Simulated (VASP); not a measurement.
# LiSi16 (a cell with a defect) in VASP: single point with LDA

Aim: the single point of LiSi16 (a cell with a defect) with LDA.

Everything below comes from runs of VASP 6.6.1. Logs are shortened: lines on timing, memory, paths and dates and some standing lists are left out, and cuts for length are marked.

## Step 1: The cell of the first run

The cell holds a defect, 17 atoms: a = 7.679 Å, b = 7.679 Å, c = 7.679 Å, α = 60.00°, β = 60.00°, γ = 60.00°.

## Step 2: Single point, LDA, collinear spin, zero start

INCAR reads:

```
SYSTEM = LiSi16
  PREC = Accurate
  ENCUT = 520
  EDIFF = 1E-6
  ISMEAR = 0
  SIGMA = 0.05
  LREAL = Auto
  LASPH = .TRUE.
  NELM = 150
  ALGO = Normal
  ISIF = 2
  LWAVE = .FALSE.
  LCHARG = .FALSE.
  ISPIN = 2
  MAGMOM = 0 0 0 0 0 0 0 0 0 0 0 0 0 0 0 0 0
  LORBIT = 11
  GGA = CA
  NBANDS = 52
```

KPOINTS reads:

```
Automatic mesh
0
G
  2 2 2
  0 0 0
```

POSCAR reads:

```
LiSi16
1.0
    0.0000000000      5.4300000000      5.4300000000
    5.4300000000      0.0000000000      5.4300000000
    5.4300000000      5.4300000000      0.0000000000
Si Li
16 1
Direct
    0.0131902394     -0.0013412523     -0.0112097606
    0.1375943831      0.1224546041      0.1198848066
    0.0131949355     -0.0013433702      0.4991787293
    0.1353826888      0.1211325967      0.6216524862
    0.0081178637      0.4968898711     -0.0025928177
    0.1375994475      0.6193674033      0.1198939227
    0.0131785451      0.4882711786      0.4991851750
    0.1375979742      0.6193648250      0.6229642726
    0.5120056169     -0.0073969613     -0.0023973297
    0.6340497238      0.1226642726      0.1198959484
    0.5024474217     -0.0012420810      0.4993026703
    0.6340517495      0.1226637201      0.6232033149
    0.5120193370      0.4970662983     -0.0023944751
    0.6363358195      0.6208126151      0.1213356354
    0.5120155617      0.4970656538      0.4931277164
    0.6340439227      0.6193603131      0.6232046961
   -0.1146966851      0.8711438306      0.3716832413
```

Potentials or basis: VASP PAW LDA potentials, release 64 (Si, Li_sv).

On the command line:

```bash
$ cat potpaw_LDA.64/Si/POTCAR potpaw_LDA.64/Li_sv/POTCAR > POTCAR
$ mpirun -np 1 vasp_std > vasp.out
```

OUTCAR:

```text
SYSTEM = LiSi16
   PREC = Accurate
   ENCUT = 520
   EDIFF = 1E-6
   ISMEAR = 0
   LREAL = Auto
   LASPH = .TRUE.
   NELM = 150
   ISIF = 2
   ISPIN = 2
   LORBIT = 11
   GGA = CA

 ion  position               nearest neighbor table
   1  0.013  0.999  0.989-   4 2.30  10 2.38   6 2.38   2 2.38  17 2.40
   2  0.138  0.122  0.120-   9 2.35   5 2.35   3 2.38   1 2.38  17 2.73
   3  0.013  0.999  0.499-   4 2.30  12 2.38   8 2.38   2 2.38  17 2.40
   4  0.135  0.121  0.622-  11 2.30   3 2.30   1 2.30   7 2.30
   5  0.008  0.497  0.997-  14 2.33   2 2.35   8 2.35   6 2.35
   6  0.138  0.619  0.120-  13 2.35   5 2.35   7 2.38   1 2.38  17 2.73
   7  0.013  0.488  0.499-   4 2.30  16 2.38   6 2.38   8 2.38  17 2.40
   8  0.138  0.619  0.623-  15 2.35   5 2.35   3 2.38   7 2.38  17 2.73
   9  0.512  0.993  0.998-  14 2.33  10 2.35  12 2.35   2 2.35
  10  0.634  0.123  0.120-   9 2.35  13 2.35   1 2.38  11 2.38  17 2.73
  11  0.502  0.999  0.499-   4 2.30  16 2.38  10 2.38  12 2.38  17 2.40
  12  0.634  0.123  0.623-   9 2.35  15 2.35   3 2.38  11 2.38  17 2.73
  13  0.512  0.497  0.998-  14 2.33  16 2.35  10 2.35   6 2.35
  14  0.636  0.621  0.121-   5 2.33   9 2.33  15 2.33  13 2.33
  15  0.512  0.497  0.493-  14 2.33  16 2.35  12 2.35   8 2.35
  16  0.634  0.619  0.623-  15 2.35  13 2.35   7 2.38  11 2.38  17 2.73
  17  0.885  0.871  0.372-  11 2.40   7 2.40   1 2.40   3 2.40  12 2.73  10 2.73  16 2.73   6 2.73
                             8 2.73   2 2.73

  LATTYP: Found a face centered cubic cell.
 ALAT       =    10.8600000000

  Lattice vectors:

 A1 = (   0.0000000000,   5.4300000000,   5.4300000000)
 A2 = (   5.4300000000,   0.0000000000,   5.4300000000)
 A3 = (   5.4300000000,   5.4300000000,   0.0000000000)

Analysis of symmetry for initial positions (statically):
=====================================================================
 Subroutine PRICEL returns:
 Original cell was already a primitive cell.

 Routine SETGRP: Setting up the symmetry group for a
 face centered cubic supercell.

 Subroutine GETGRP returns: Found  1 space group operations
 (whereof  1 operations were pure point group operations)
 out of a pool of 48 trial point group operations.

The static configuration has the point symmetry C_1 .

Analysis of symmetry for dynamics (positions and initial velocities):
=====================================================================
 Subroutine PRICEL returns:
 Original cell was already a primitive cell.

 Routine SETGRP: Setting up the symmetry group for a
 face centered cubic supercell.

 Subroutine GETGRP returns: Found  1 space group operations
 (whereof  1 operations were pure point group operations)
 out of a pool of 48 trial point group operations.

The dynamic configuration has the point symmetry C_1 .

Analysis of structural, dynamic, and magnetic symmetry:
=====================================================================
 Subroutine PRICEL returns:
 Original cell was already a primitive cell.

 Routine SETGRP: Setting up the symmetry group for a
 face centered cubic supercell.

 Subroutine GETGRP returns: Found  1 space group operations
 (whereof  1 operations were pure point group operations)
 out of a pool of 48 trial point group operations.

The overall configuration has the point symmetry C_1 .

 Subroutine INISYM returns: Found  1 space group operations
 (whereof  1 operations are pure point group operations),
 and found     1 'primitive' translations

----------------------------------------------------------------------------------------

                                     Primitive cell

  volume of cell :     320.2060

  direct lattice vectors                    reciprocal lattice vectors
     0.000000000  5.430000000  5.430000000    -0.092081031  0.092081031  0.092081031
     5.430000000  0.000000000  5.430000000     0.092081031 -0.092081031  0.092081031
     5.430000000  5.430000000  0.000000000     0.092081031  0.092081031 -0.092081031

  length of vectors
     7.679179644  7.679179644  7.679179644     0.159489025  0.159489025  0.159489025

  position of ions in fractional coordinates (direct lattice)
     0.013190239  0.998658748  0.988790239
     0.137594383  0.122454604  0.119884807
     0.013194936  0.998656630  0.499178729
     0.135382689  0.121132597  0.621652486
     0.008117864  0.496889871  0.997407182
     0.137599448  0.619367403  0.119893923
[... 9 lines left out ...]
     0.634043923  0.619360313  0.623204696
     0.885303315  0.871143831  0.371683241

  ion indices of the primitive-cell ions
   primitive index   ion index
                 1           1
                 2           2
                 3           3
                 4           4
                 5           5
                 6           6
[... 9 lines left out ...]
                16          16
                17          17

----------------------------------------------------------------------------------------

 KPOINTS: Automatic mesh

Automatic generation of k-mesh.
 Grid dimensions read from file:
 generate k-points for:    2    2    2

 Generating k-lattice:

  Cartesian coordinates                     Fractional coordinates (reciprocal lattice)
    -0.046040516  0.046040516  0.046040516     0.500000000  0.000000000  0.000000000
     0.046040516 -0.046040516  0.046040516     0.000000000  0.500000000  0.000000000
     0.046040516  0.046040516 -0.046040516     0.000000000  0.000000000  0.500000000

  Length of vectors
     0.079744512  0.079744512  0.079744512

  Shift w.r.t. Gamma in fractional coordinates (k-lattice)
     0.000000000  0.000000000  0.000000000

 Subroutine IBZKPT returns following result:
 ===========================================

 Found      8 irreducible k-points:

 Following reciprocal coordinates:
            Coordinates               Weight
  0.000000  0.000000  0.000000      1.000000
  0.500000  0.000000  0.000000      1.000000
  0.000000  0.500000  0.000000      1.000000
  0.000000  0.000000  0.500000      1.000000
  0.500000  0.500000  0.500000      1.000000
  0.500000  0.500000  0.000000      1.000000
  0.000000  0.500000  0.500000      1.000000
  0.500000  0.000000  0.500000      1.000000
   k-points           NKPTS =      8   k-points in BZ     NKDIM =      8   number of bands    NBANDS=     52
   number of dos      NEDOS =    301   number of ions     NIONS =     17
   total plane-waves  NPLWV = 216000
   dimension x,y,z NGX =    60 NGY =   60 NGZ =   60
   dimension x,y,z NGXF=   120 NGYF=  120 NGZF=  120
   ions per type =              16   1
   NGX,Y,Z   is equivalent  to a cutoff of  12.99, 12.99, 12.99 a.u.
   NGXF,Y,Z  is equivalent  to a cutoff of  25.98, 25.98, 25.98 a.u.
 SYSTEM =  LiSi16
   PREC   = accura    normal or accurate (medium, high low for compatibility)
   ISTART =      0    job   : 0-new  1-cont  2-samecut
   ICHARG =      2    charge: 1-file 2-atom 10-const
   ISPIN  =      2    spin polarized calculation?
   LNONCOLLINEAR =      F non collinear calculations
   LSORBIT =      F    spin-orbit coupling
   LASPH  =      T    aspherical Exc in radial PAW
   ENCUT  =  520.0 eV  38.22 Ry    6.18 a.u.  14.28 14.28 14.28*2*pi/ulx,y,z
   NELM   =    150;   NELMIN=  2; NELMDL= -5     # of ELM steps
   EDIFF  = 0.1E-05   stopping-criterion for ELM
   LREAL  =      T    real-space projection
   EDIFFG = 0.1E-04   stopping-criterion for IOM
   NSW    =      0    number of steps for IOM
   IBRION =     -1    ionic relax: 0-MD 1-quasi-New 2-CG
   NFREE  =      0    steps in history (QN), initial steepest desc. (CG)
   ISIF   =      2    stress and relaxation
   ISYM   =      2    0-nonsym 1-usesym 2-fastsym
   POTIM  = 0.5000    time-step for ionic-motion
   TEBEG  =    0.0;   TEEND  =   0.0 temperature during run
   PSTRESS=    0.0 pullay stress
   NELECT =      67.0000    total number of electrons
   NUPDOWN=      -1.0000    fix difference up-down
   EMIN   =  10.00;   EMAX   =-10.00  energy-range for DOS
   EFERMI =   0.00;   METHOD = LEGACY
   ISMEAR =     0;   SIGMA  =   0.05  broadening in eV -4-tet -1-fermi 0-gaus
   EFERMI_NEDOS =   21; number of points for ismear=-14 and -15
   IALGO  =     38    algorithm
   IMIX   =      4    mixing-type and parameters
     AMIX     =   0.40;   BMIX     =  1.00
     AMIX_MAG =   1.60;   BMIX_MAG =  1.00
  volume/ion in A,a.u.               =      18.84       127.11
  Fermi-wavevector in a.u.,A,eV,Ry     =   0.971904  1.836632 12.852022  0.944597
  Thomas-Fermi vector in A             =   2.102159
   LORBIT       =     11    0 simple, 1 ext, 2 COOP (PROOUT), +10 PAW based schemes
   GGA     = CA    functional components
   LHFCALC =     F    Hartree Fock is set to
   AEXX    =    0.0000 exact exchange contribution
   IVDW    =     0    specifies the selected vdW correction
   LEPSILON=     F    determine dielectric tensor
   LRPA    =     F    only Hartree local field effects (RPA)
 spin polarized calculation
 Gauss-broadening in eV      SIGMA  =   0.05
  energy-cutoff  :      520.00
  volume of cell :      320.21
 maximum number of plane-waves:      8646
 NGX is ok and might be reduce to    60

 number of electron      67.0000000 magnetization      -0.0000002

 number of electron      67.0000000 magnetization       0.0000039

 Free energy of the ion-electron system (eV)
  ---------------------------------------------------
  ext. energy  EPLUGINS =         0.00000000
  ---------------------------------------------------
  free energy    TOTEN  =       -95.88301639 eV

  energy without entropy =      -95.87382635  energy(sigma->0) =      -95.87842137

 E-fermi :   6.5136     XC(G=0):  -9.7162

 val. band max:        6.5085135427   @ k =   0.0000   0.0000   0.0000
 cond. band min:       6.7000743274   @ k =   0.0000   0.0000   0.0000
 fundamental gap:      0.1915607848
 Fermi energy:         6.5135864305

 spin component 1

 k-point     1 :       0.0000    0.0000    0.0000
  band No.  band energies     occupation
      1     -39.6137      1.00000
      2      -6.0250      1.00000
      3      -3.7794      1.00000
      4      -3.6992      1.00000
      5      -3.6991      1.00000
      6      -3.6972      1.00000
[... 373 lines left out ...]
     44      10.1185      0.00000
     45      10.2052      0.00000
 Fermi energy:         6.5135864305

 spin component 2

 k-point     1 :       0.0000    0.0000    0.0000
  band No.  band energies     occupation
      1     -39.6138      1.00000
      2      -6.0250      1.00000
      3      -3.7794      1.00000
      4      -3.6992      1.00000
      5      -3.6991      1.00000
      6      -3.6972      1.00000
[... 373 lines left out ...]
     44      10.1185      0.00000
     45      10.2052      0.00000
 [bands above 45 left out]

------------------------ aborting loop because EDIFF is reached ----------------------------------------

  FORCE on cell =-STRESS in cart. coord.  units (eV):
  Direction    XX          YY          ZZ          XY          YZ          ZX
  --------------------------------------------------------------------------------------
  -------------------------------------------------------------------------------------
  Total       -0.0139262     -0.0143888     -0.0148322     -0.0223885      0.0249292     -0.0248179
  in kB       -0.0696810     -0.0719955     -0.0742142     -0.1120227      0.1247354     -0.1241785
  external PRESSURE =      -0.0719636 kB  Pullay stress =       0.0000000 kB

 VOLUME and BASIS-vectors are now :
 -----------------------------------------------------------------------------
  energy-cutoff  :      520.00
  volume of cell :      320.21
      direct lattice vectors                 reciprocal lattice vectors
     0.000000000  5.430000000  5.430000000    -0.092081031  0.092081031  0.092081031
     5.430000000  0.000000000  5.430000000     0.092081031 -0.092081031  0.092081031
     5.430000000  5.430000000  0.000000000     0.092081031  0.092081031 -0.092081031

 POSITION                                       TOTAL-FORCE (eV/Angst)
 -----------------------------------------------------------------------------------
     10.79185      5.44075      5.49434        -0.014632     -0.004521      0.015444
      1.31590      1.39811      1.41207         0.001903     -0.002338     -0.010298
      8.13325      2.78219      5.49435         0.004188      0.014016      0.014328
      4.03332      4.11070      1.39288         0.001652     -0.001619     -0.001384
      8.11403      5.46000      2.74219        -0.002320      0.002161      0.002058
      4.01419      1.39819      4.11033         0.010031     -0.001943     -0.002460
[... 9 lines left out ...]
      6.74713      6.82686      6.80599         0.006299     -0.006145      0.010518
      6.74855      6.82544      9.53751         0.001679     -0.001791     -0.001486
 -----------------------------------------------------------------------------------
    total drift:                               -0.002477      0.003085      0.002935

  FREE ENERGIE OF THE ION-ELECTRON SYSTEM (eV)
  ---------------------------------------------------
  free  energy   TOTEN  =       -95.8830163876 eV

  energy  without entropy=      -95.8738263473  energy(sigma->0) =      -95.87842137

 total charge

# of ion       s       p       d       tot
------------------------------------------
    1        0.752   0.970   0.000   1.722
    2        0.745   0.954   0.000   1.698
    3        0.752   0.970   0.000   1.722
    4        0.740   0.982   0.000   1.722
    5        0.749   0.960   0.000   1.709
    6        0.745   0.954   0.000   1.698
[... 9 lines left out ...]
   16        0.745   0.954   0.000   1.699
   17        2.027   0.111   0.000   2.138
--------------------------------------------------
tot         13.979  15.508   0.000  29.488

 magnetization (x)

# of ion       s       p       d       tot
------------------------------------------
    1        0.000   0.000   0.000   0.000
    2        0.000   0.000   0.000   0.000
    3       -0.000  -0.000   0.000  -0.000
    4        0.000   0.000   0.000   0.000
    5       -0.000   0.000   0.000   0.000
    6        0.000   0.000   0.000   0.000
[... 9 lines left out ...]
   16        0.000   0.000   0.000   0.000
   17       -0.000   0.000   0.000   0.000
--------------------------------------------------
tot          0.000   0.000   0.000   0.000
```

Run time: 6.4 min. Hardware: 1 thread of Oxide Virtual Turin-like, shared host; peak memory 0.45 GiB.

Results:

- Free energy: -95.8830 eV
- Largest force: 0.023 eV/Å
- Net moment: 0.00 μB per cell
- Valence electrons inside the program's atomic spheres: Si 1.72, 1.70, 1.71 (each value once); Li 2.14

Forces on the atoms (eV/Å):
```
Si  -0.015 -0.005  0.015
Si   0.002 -0.002 -0.010
Si   0.004  0.014  0.014
Si   0.002 -0.002 -0.001
Si  -0.002  0.002  0.002
Si   0.010 -0.002 -0.002
Si  -0.016  0.016 -0.005
Si   0.002 -0.010 -0.002
Si   0.004 -0.004  0.005
Si   0.006  0.011 -0.006
Si   0.004 -0.003 -0.003
Si  -0.011 -0.006 -0.006
Si  -0.003 -0.003 -0.003
Si   0.002 -0.002 -0.003
Si   0.003  0.004 -0.003
Si   0.006 -0.006  0.011
Li   0.002 -0.002 -0.001
```

Caveat: the k points lie up to 0.50 Å⁻¹ apart; the cutoff is under 1.25 times the usual one of these potentials, so pressure, stress and relaxed cells hold a basis-set (Pulay) error; no moment was typed at the start, so none could form.
